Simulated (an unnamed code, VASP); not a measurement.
## Two plane-wave programs on Si

File INCAR:

```
  ALGO = Normal
  EDIFF = 1E-6
  ENCUT = 500
  GGA = CA
  GGA_COMPAT = F
  ISIF = 2
  ISMEAR = 0
  LASPH = T
  LCHARG = F
  LREAL = F
  LWAVE = F
  NBANDS = 16
  NELM = 120
  PREC = Accurate
  SIGMA = 0.03
```

File KPOINTS:

```
k-points
0
Gamma
  12 12 6
```

File POSCAR:

```
Si
1.0
    3.8019755419      0.0000000000      0.0000000000
   -1.9009877710      3.2926074038      0.0000000000
    0.0000000000      0.0000000000      6.2891200223
Si
4
Direct
    0.2938801600      0.6666666667      0.1107347162
    0.6666666667      0.3333333333      0.5630332891
    0.3333333333      0.6666666667      0.4369667109
    0.6666666667      0.3333333333      0.9369667109
```

Input for the unnamed code:

```yaml
crystal:
  lattice:
    - [3.8019755419, 0.0, 0.0]
    - [-1.900987771, 3.2926074038, 0.0]
    - [0.0, 0.0, 6.2891200223]
  atoms:
    - { symbol: Si, position: [0.29388016, 0.6666666667, 0.1107347162] }
    - { symbol: Si, position: [0.6666666667, 0.3333333333, 0.5630332891] }
    - { symbol: Si, position: [0.3333333333, 0.6666666667, 0.4369667109] }
    - { symbol: Si, position: [0.6666666667, 0.3333333333, 0.9369667109] }
basis:
  ecutwfc: 420
kpoints:
  mp_grid: { grid: [12, 12, 6] }
hamiltonian:
  xc: lda
scf:
  occupations: { method: gaussian, width: 0.03 }
output:
  forces: true
  stress: true
  eigenvalues: true
```

Alike in both runs: task single point; functional LDA; k mesh 12 × 12 × 6; occupations gaussian, width 0.03 eV; no spin polarisation.

|  | VASP | unnamed code |
| --- | --- | --- |
| version | VASP 6.6.1 | unnamed code |
| potentials or method | VASP PAW LDA potentials, release 64 (Si) | scalar-relativistic, plane waves, PAW |
| plane-wave cutoff (eV) | 500 | 420 |
| valence electrons in the cell | 16 | 16 |

|  | VASP | unnamed code | unnamed code less VASP |
| --- | --- | --- | --- |
| gap on the k mesh at the Fermi level (eV) | none | none | - |
| pressure (GPa) | 2.5 | 2.5 | -0.03 |
| traceless stress, the component that is largest in VASP (GPa) | 10.11 | 10.11 | +0.007 |
| rms of the force components (eV/Å) | 2.211 | 2.213 | +0.0020 |

LDA's correlation is that of Perdew and Zunger in VASP and of Perdew and Wang (1992) in the unnamed code. Atom by atom the forces differ by 0.004 eV/Å (rms over components). A gap of «none» marks a metal or a gap that the smearing closes.

Run times:

- unnamed code: 21 s of wall time on 2 threads of an Arm Neoverse V1, started by `dft run input.yaml --threads 2 --pin off --max-ram 5120MiB --backend cpu --events-out ev --progress --plain --runs-dir out`.

Each run was timed once on a host shared with other jobs, which can slow it. A run may also have computed things that aren't shown. The unnamed code was a development build. These times show the scale of the cost.
